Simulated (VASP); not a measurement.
Input of a VASP 6.6.1 run:

File INCAR:

```
PREC = Accurate
ENCUT = 520
EDIFF = 1E-7
ISMEAR = 0
SIGMA = 0.1
LREAL = False
LASPH = True
NELM = 100
ALGO = Normal
ISIF = 2
LWAVE = False
LCHARG = False
GGA = PE
NBANDS = 89
```

The input KPOINTS:

```
Automatic mesh
0
Gamma
  4 4 2
```

Contents of POSCAR:

```
Lu5Ta3
1.0
    4.4697827599      0.0000000000      0.0000000000
    0.0000000000      4.4697827599      0.0000000000
    0.0000000000      0.0000000000      9.4066391771
Lu Ta
5 3
Direct
    0.0000000000      0.5000000000      0.2594478083
    0.0000000000      0.5000000000      0.7405521917
    0.5000000000      0.0000000000      0.2594478083
    0.5000000000      0.0000000000      0.7405521917
    0.0000000000      0.0000000000      0.0000000000
    0.0000000000      0.0000000000      0.5000000000
    0.5000000000      0.5000000000      0.0000000000
    0.5000000000      0.5000000000      0.5000000000
```

Potentials or basis: VASP PAW PBE potentials, release 64 (Lu, Ta_pv).

Run with:

```bash
$ cat potpaw_PBE.64/Lu/POTCAR potpaw_PBE.64/Ta_pv/POTCAR > POTCAR
$ mpirun -np 1 vasp_std > vasp.out
```

(1) Estimate the band gap on the k mesh.

(2) What does it give for the pressure?

## Answers

(1) zero (bands 79 and 80 overlap by 1.26 eV).

(2) 0.3 GPa.

Caveat: spin-orbit coupling is left out, which moves the levels of the heavy elements.

Cost: the PBE single point behind this (8 atoms in its input) needed 2.7 min of wall time on one MPI rank of Intel Xeon 6975P-C (Granite Rapids). The host was shared with other jobs.
